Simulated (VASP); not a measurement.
# InSb (R3m) in VASP: a series of runs

The runs below take InSb through single point, with PBEsol.

Program: VASP 6.6.1. These are calculated values, not measurements. Logs are shortened: lines on timing, memory, paths and dates and some standing lists are left out, and cuts for length are marked.

## 1. The cell of the first run

It takes space group R3m (No. 160, trigonal). Conventional cell: a = 4.622 Å, b = 4.622 Å, c = 11.180 Å, α = 90.00°, β = 90.00°, γ = 120.00°. Within 3.7 Å of In (site symmetry 3m) lie 4 Sb at 2.81 to 2.82 Å. Within 3.7 Å of Sb (site symmetry 3m) lie 4 In at 2.81 to 2.82 Å.

## 2. Single point, PBEsol (strained cell)

Input file INCAR:

```
ALGO = Normal
EDIFF = 1E-6
ENCUT = 500
GGA = PS
GGA_COMPAT = F
ISIF = 2
ISMEAR = 0
LASPH = T
LCHARG = T
LELF = T
LREAL = F
LVHAR = T
LWAVE = F
NBANDS = 16
NELM = 120
PREC = Accurate
SIGMA = 0.1
```

Input file KPOINTS:

```
k-points
0
Gamma
  9 9 9
```

Input file POSCAR:

```
InSb
1.0
   -0.0271665426      3.2409685295      3.2409685295
    3.2409685295     -0.0271665426      3.2409685295
    3.2409685295      3.2409685295     -0.0271665426
In Sb
1 1
Direct
   -0.0007251984     -0.0007251984     -0.0007251984
    0.2507251984      0.2507251984      0.2507251984
```

Potentials or basis: VASP PAW PBE potentials, release 64 (In_d, Sb).

Started as:

```bash
$ cat potpaw_PBE.64/In_d/POTCAR potpaw_PBE.64/Sb/POTCAR > POTCAR
$ mpirun -np 1 vasp_std > vasp.out
```

OUTCAR:

```text
EDIFF = 1E-6
   ENCUT = 500
   GGA = PS
   ISIF = 2
   ISMEAR = 0
   LASPH = T
   LREAL = F
   NELM = 120
   PREC = Accurate

 ion  position               nearest neighbor table
   1  0.999  0.999  0.999-   2 2.81   2 2.82   2 2.82   2 2.82
   2  0.251  0.251  0.251-   1 2.81   1 2.82   1 2.82   1 2.82

  LATTYP: Found a trigonal (rhomboedric) cell.
 ALAT       =     4.5835021588
 COS(alpha) =     0.4916005000

  Lattice vectors:

 A1 = (  -0.0271665426,   3.2409685295,   3.2409685295)
 A2 = (   3.2409685295,  -0.0271665426,   3.2409685295)
 A3 = (   3.2409685295,   3.2409685295,  -0.0271665426)

Analysis of symmetry for initial positions (statically):
=====================================================================
 Subroutine PRICEL returns:
 Original cell was already a primitive cell.

 Routine SETGRP: Setting up the symmetry group for a
 trigonal (rhombohedral) supercell.

 Subroutine GETGRP returns: Found  6 space group operations
 (whereof  6 operations were pure point group operations)
 out of a pool of 12 trial point group operations.

The static configuration has the point symmetry C_3v.

Analysis of symmetry for dynamics (positions and initial velocities):
=====================================================================
 Subroutine PRICEL returns:
 Original cell was already a primitive cell.

 Routine SETGRP: Setting up the symmetry group for a
 trigonal (rhombohedral) supercell.

 Subroutine GETGRP returns: Found  6 space group operations
 (whereof  6 operations were pure point group operations)
 out of a pool of 12 trial point group operations.

The dynamic configuration has the point symmetry C_3v.

 Subroutine INISYM returns: Found  6 space group operations
 (whereof  6 operations are pure point group operations),
 and found     1 'primitive' translations

----------------------------------------------------------------------------------------

                                     Primitive cell

  volume of cell :      68.9415

  direct lattice vectors                    reciprocal lattice vectors
    -0.027166543  3.240968529  3.240968529    -0.152348545  0.153636360  0.153636360
     3.240968529 -0.027166543  3.240968529     0.153636360 -0.152348545  0.153636360
     3.240968529  3.240968529 -0.027166543     0.153636360  0.153636360 -0.152348545

  length of vectors
     4.583502159  4.583502159  4.583502159     0.265364545  0.265364545  0.265364545

  position of ions in fractional coordinates (direct lattice)
     0.999274802  0.999274802  0.999274802
     0.250725198  0.250725198  0.250725198

  ion indices of the primitive-cell ions
   primitive index   ion index
                 1           1
                 2           2

----------------------------------------------------------------------------------------

 KPOINTS: k-points

Automatic generation of k-mesh.
 Grid dimensions read from file:
 generate k-points for:    9    9    9

 Generating k-lattice:

  Cartesian coordinates                     Fractional coordinates (reciprocal lattice)
    -0.016927616  0.017070707  0.017070707     0.111111111  0.000000000  0.000000000
     0.017070707 -0.016927616  0.017070707     0.000000000  0.111111111  0.000000000
     0.017070707  0.017070707 -0.016927616     0.000000000  0.000000000  0.111111111

  Length of vectors
     0.029484949  0.029484949  0.029484949

  Shift w.r.t. Gamma in fractional coordinates (k-lattice)
     0.000000000  0.000000000  0.000000000

 Subroutine IBZKPT returns following result:
 ===========================================

 Found     85 irreducible k-points:

 Following reciprocal coordinates:
            Coordinates               Weight
  0.000000  0.000000  0.000000      1.000000
  0.111111 -0.000000 -0.000000      6.000000
  0.222222  0.000000 -0.000000      6.000000
  0.333333 -0.000000 -0.000000      6.000000
  0.444444  0.000000 -0.000000      6.000000
  0.111111  0.111111 -0.000000      6.000000
[... 16 lines left out ...]
 -0.333333  0.333333  0.000000      6.000000
  0.444444  0.444444  0.000000      6.000000
 [... further k-points ...]
   k-points           NKPTS =     85   k-points in BZ     NKDIM =     85   number of bands    NBANDS=     16
   number of dos      NEDOS =    301   number of ions     NIONS =      2
   total plane-waves  NPLWV =  46656
   dimension x,y,z NGX =    36 NGY =   36 NGZ =   36
   dimension x,y,z NGXF=    72 NGYF=   72 NGZF=   72
   ions per type =               1   1
   NGX,Y,Z   is equivalent  to a cutoff of  13.06, 13.06, 13.06 a.u.
   NGXF,Y,Z  is equivalent  to a cutoff of  26.11, 26.11, 26.11 a.u.
 SYSTEM =  unknown system
   PREC   = accura    normal or accurate (medium, high low for compatibility)
   ISTART =      0    job   : 0-new  1-cont  2-samecut
   ICHARG =      2    charge: 1-file 2-atom 10-const
   ISPIN  =      1    spin polarized calculation?
   LNONCOLLINEAR =      F non collinear calculations
   LSORBIT =      F    spin-orbit coupling
   LASPH  =      T    aspherical Exc in radial PAW
   ENCUT  =  500.0 eV  36.75 Ry    6.06 a.u.   8.36  8.36  8.36*2*pi/ulx,y,z
   NELM   =    120;   NELMIN=  2; NELMDL= -5     # of ELM steps
   EDIFF  = 0.1E-05   stopping-criterion for ELM
   LREAL  =      F    real-space projection
   EDIFFG = 0.1E-04   stopping-criterion for IOM
   NSW    =      0    number of steps for IOM
   IBRION =     -1    ionic relax: 0-MD 1-quasi-New 2-CG
   NFREE  =      0    steps in history (QN), initial steepest desc. (CG)
   ISIF   =      2    stress and relaxation
   ISYM   =      2    0-nonsym 1-usesym 2-fastsym
   POTIM  = 0.5000    time-step for ionic-motion
   TEBEG  =    0.0;   TEEND  =   0.0 temperature during run
   PSTRESS=    0.0 pullay stress
   NELECT =      18.0000    total number of electrons
   NUPDOWN=      -1.0000    fix difference up-down
   EMIN   =  10.00;   EMAX   =-10.00  energy-range for DOS
   EFERMI =   0.00;   METHOD = LEGACY
   ISMEAR =     0;   SIGMA  =   0.10  broadening in eV -4-tet -1-fermi 0-gaus
   EFERMI_NEDOS =   21; number of points for ismear=-14 and -15
   IALGO  =     38    algorithm
   IMIX   =      4    mixing-type and parameters
     AMIX     =   0.40;   BMIX     =  1.00
     AMIX_MAG =   1.60;   BMIX_MAG =  1.00
  volume/ion in A,a.u.               =      34.47       232.62
  Fermi-wavevector in a.u.,A,eV,Ry     =   1.046338  1.977292 14.895979  1.094824
  Thomas-Fermi vector in A             =   2.181172
   LORBIT       =      0    0 simple, 1 ext, 2 COOP (PROOUT), +10 PAW based schemes
   GGA     = PS    functional components
   LHFCALC =     F    Hartree Fock is set to
   AEXX    =    0.0000 exact exchange contribution
   IVDW    =     0    specifies the selected vdW correction
   LEPSILON=     F    determine dielectric tensor
   LRPA    =     F    only Hartree local field effects (RPA)
 non-spin polarized calculation
 Gauss-broadening in eV      SIGMA  =   0.10
  energy-cutoff  :      500.00
  volume of cell :       68.94
 maximum number of plane-waves:      1783
 NGX is ok and might be reduce to    36
   NGX = 17   NGY = 17   NGZ = 17

 number of electron      17.9999996 magnetization

 Free energy of the ion-electron system (eV)
  ---------------------------------------------------
  ext. energy  EPLUGINS =         0.00000000
  ---------------------------------------------------
  free energy    TOTEN  =        -7.69696734 eV

  energy without entropy =       -7.69675486  energy(sigma->0) =       -7.69686110

 E-fermi :   4.8590     XC(G=0):  -8.8101

 val. band max:        4.7888736537   @ k =   0.0000   0.0000   0.0000
 cond. band min:       4.8766603754   @ k =   0.0000   0.0000   0.0000
 fundamental gap:      0.0877867217
 Fermi energy:         4.8590185110

 k-point     1 :       0.0000    0.0000    0.0000
  band No.  band energies     occupation
      1      -9.6949      2.00000
      2      -9.6945      2.00000
      3      -9.6945      2.00000
      4      -9.6119      2.00000
      5      -9.6119      2.00000
      6      -5.8440      2.00000
[... 8 lines left out ...]
     15      13.0744      0.00000
     16      13.0744      0.00000

 k-point     2 :       0.1111   -0.0000   -0.0000
  band No.  band energies     occupation
      1      -9.6999      2.00000
      2      -9.6924      2.00000
      3      -9.6920      2.00000
      4      -9.6122      2.00000
      5      -9.6120      2.00000
      6      -5.7344      2.00000
[... 8 lines left out ...]
     15      12.3258      0.00000
     16      12.3762      0.00000

 k-point     3 :       0.2222    0.0000   -0.0000
  band No.  band energies     occupation
      1      -9.7135      2.00000
      2      -9.6865      2.00000
      3      -9.6860      2.00000
      4      -9.6124      2.00000
      5      -9.6120      2.00000
      6      -5.4218      2.00000
[... 8 lines left out ...]
     15      11.9732      0.00000
     16      12.0770      0.00000

 k-point     4 :       0.3333   -0.0000   -0.0000
  band No.  band energies     occupation
      1      -9.7288      2.00000
      2      -9.6807      2.00000
      3      -9.6800      2.00000
      4      -9.6119      2.00000
      5      -9.6111      2.00000
      6      -4.9735      2.00000
[... 8 lines left out ...]
     15      12.4226      0.00000
     16      12.5819      0.00000
[... 324 lines left out ...]
 k-point    22 :      -0.4444    0.3333   -0.0000
  band No.  band energies     occupation
      1      -9.7620      2.00000
      2      -9.6609      2.00000
      3      -9.6584      2.00000
      4      -9.6239      2.00000
      5      -9.6067      2.00000
      6      -4.0117      2.00000
[... 8 lines left out ...]
     15      13.7221      0.00000
     16      15.4606      0.00000

 k-point    23 :      -0.3333    0.3333    0.0000
  band No.  band energies     occupation
      1      -9.7551      2.00000
      2      -9.6659      2.00000
      3      -9.6626      2.00000
      4      -9.6190      2.00000
      5      -9.6100      2.00000
      6      -4.0790      2.00000
[... 8 lines left out ...]
     15      12.5890      0.00000
     16      15.6765      0.00000

 k-point    24 :       0.4444    0.4444    0.0000
  band No.  band energies     occupation
      1      -9.7709      2.00000
      2      -9.6540      2.00000
      3      -9.6527      2.00000
      4      -9.6301      2.00000
      5      -9.6033      2.00000
      6      -4.0216      2.00000
[... 8 lines left out ...]
     15      14.8594      0.00000
     16      15.3563      0.00000

 [... further k-points ...]
[... 5 lines left out ...]
  --------------------------------------------------------------------------------------
  -------------------------------------------------------------------------------------
  Total        0.0965116      0.0965116      0.0965116      0.0969881      0.0969881      0.0969881
  in kB        2.2428978      2.2428978      2.2428978      2.2539706      2.2539706      2.2539706
  external PRESSURE =       2.2428978 kB  Pullay stress =       0.0000000 kB

 VOLUME and BASIS-vectors are now :
 -----------------------------------------------------------------------------
  energy-cutoff  :      500.00
  volume of cell :       68.94
      direct lattice vectors                 reciprocal lattice vectors
    -0.027166543  3.240968529  3.240968529    -0.152348545  0.153636360  0.153636360
     3.240968529 -0.027166543  3.240968529     0.153636360 -0.152348545  0.153636360
     3.240968529  3.240968529 -0.027166543     0.153636360  0.153636360 -0.152348545

 POSITION                                       TOTAL-FORCE (eV/Angst)
 -----------------------------------------------------------------------------------
      6.45009      6.45009      6.45009        -0.001278     -0.001278     -0.001278
      1.61837      1.61837      1.61837         0.001278      0.001278      0.001278
 -----------------------------------------------------------------------------------
    total drift:                               -0.000178     -0.000178     -0.000178

  FREE ENERGIE OF THE ION-ELECTRON SYSTEM (eV)
  ---------------------------------------------------
  free  energy   TOTEN  =        -7.6969673379 eV

  energy  without entropy=       -7.6967548632  energy(sigma->0) =       -7.69686110
```

Run time: 84 s. Hardware: 1 thread of Intel Xeon 8481C, shared host; peak memory 0.26 GiB.

What came out:

```yaml
Free_energy: -7.6970 eV
Pressure: 0.2 GPa
Band_gap_on_the_k_mesh: 0.09 eV
```

Forces in eV/Å, atoms in the order of the input:
```
In  -0.001 -0.001 -0.001
Sb   0.001  0.001  0.001
```

Stress tensor (GPa, compression positive):
```
0.22 0.23 0.23
0.23 0.22 0.23
0.23 0.23 0.22
```

Levels at points of the mesh, in eV from the valence-band top:
```tsv
k point	band 6	band 7	band 8	band 9	band 10	band 11	band 12	band 13
(0.00, 0.00, 0.00)	-10.63	-0.32	0.00	0.00	0.09	2.93	2.93	3.03
```

Caveat: the cell differs from its parent crystal (strained cell); semilocal functionals underestimate gaps, and a narrow one can read as zero; the PAW data sets were made with another functional, which shifts forces and pressure a little; spin-orbit coupling is left out, which moves the levels of the heavy elements.

[end of part 1 of 2]
